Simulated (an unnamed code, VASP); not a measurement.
**One calculation of InP, two programs**

Contents of POSCAR:

```
InP
1.0
    0.0000000000      2.9519763900      2.9519763900
    2.9519763900      0.0000000000      2.9519763900
    2.9519763900      2.9519763900      0.0000000000
In P
1 1
Direct
    0.0000000000      0.0000000000      0.0000000000
    0.7500000000      0.7500000000      0.7500000000
```

File INCAR.step1:

```
PREC = Accurate
ENCUT = 600
ISMEAR = 0
SIGMA = 0.02
LREAL = False
LASPH = True
NELM = 60
GGA = PE
ALGO = Normal
EDIFF = 1E-4
LWAVE = True
LCHARG = False
```

The input INCAR.step2:

```
PREC = Accurate
ENCUT = 600
EDIFF = 1E-6
ISMEAR = 0
SIGMA = 0.02
LREAL = False
LASPH = True
NELM = 60
ALGO = Normal
ISIF = 3
LWAVE = False
LCHARG = False
METAGGA = R2SCAN
LMIXTAU = True
IBRION = 2
NSW = 100
EDIFFG = -0.002
ISTART = 1
```

The input KPOINTS:

```
Automatic mesh
0
Gamma
  8 8 8
```

Input for the unnamed code:

```yaml
crystal:
  lattice:
    - [0.0, 2.95197639, 2.95197639]
    - [2.95197639, 0.0, 2.95197639]
    - [2.95197639, 2.95197639, 0.0]
  atoms:
    - { symbol: In, position: [0.0, 0.0, 0.0] }
    - { symbol: P, position: [0.75, 0.75, 0.75] }
basis:
  ecutwfc: 500
kpoints:
  mp_grid: { grid: [8, 8, 8] }
hamiltonian:
  xc: r2scan
  pseudopotentials: { kind: paw, paw: { folder: soft_1 } }
scf:
  occupations: { method: gaussian, width: 0.02 }
output:
  forces: true
  stress: true
  eigenvalues: true
  write_density: true
  write_potential: true
  elf: true
  volumetric_format: npy
relax:
  adjacent_minimum: "off"
  f_tol: 0.002
  max_steps: 80
  cell: { stress_tol: 0.02 }
```

Alike in both runs: task relaxation of cell and atoms; functional r2SCAN; k mesh 8 × 8 × 8; occupations gaussian, width 0.02 eV; no spin polarisation.

|  | VASP | unnamed code |
| --- | --- | --- |
| version | VASP 6.6.1 | unnamed code |
| potentials or method | VASP PAW PBE potentials, release 64 (In_d, P) | scalar-relativistic, plane waves, PAW |
| plane-wave cutoff (eV) | 600 | 500 |
| valence electrons in the cell | 18 | 18 |

```tsv
	VASP	unnamed code	unnamed code less VASP
gap on the k mesh at the Fermi level, each at its own relaxed structure (eV)	1.04	1.02	-0.015
relaxed volume (Å³/atom)	25.74	25.77	+0.029
relaxed length of the cell vector where the two differ most in proportion (Å)	4.176	4.177	+0.0016
```

VASP's potentials were made for PBE, not for r2SCAN.

How long it took:

|  | unnamed code | VASP |
| --- | --- | --- |
| wall time | 31 s | not given |
| run on | 2 threads | 1 core |
| processor | AMD EPYC (Zen 3) | AMD EPYC 7R43 (Zen 3) |
| launch command | `dft run input.yaml --threads 2 --pin off --max-ram 5120MiB --backend cpu --events-out ev --progress --plain --runs-dir out` | `mpirun -np 1 vasp_std > vasp.out` |

Each time is that of a single run on a host shared with other jobs, which can slow it. The unnamed code's time covers its whole relaxation, of 4 steps. The unnamed code was a development build. These times show the scale of the cost.
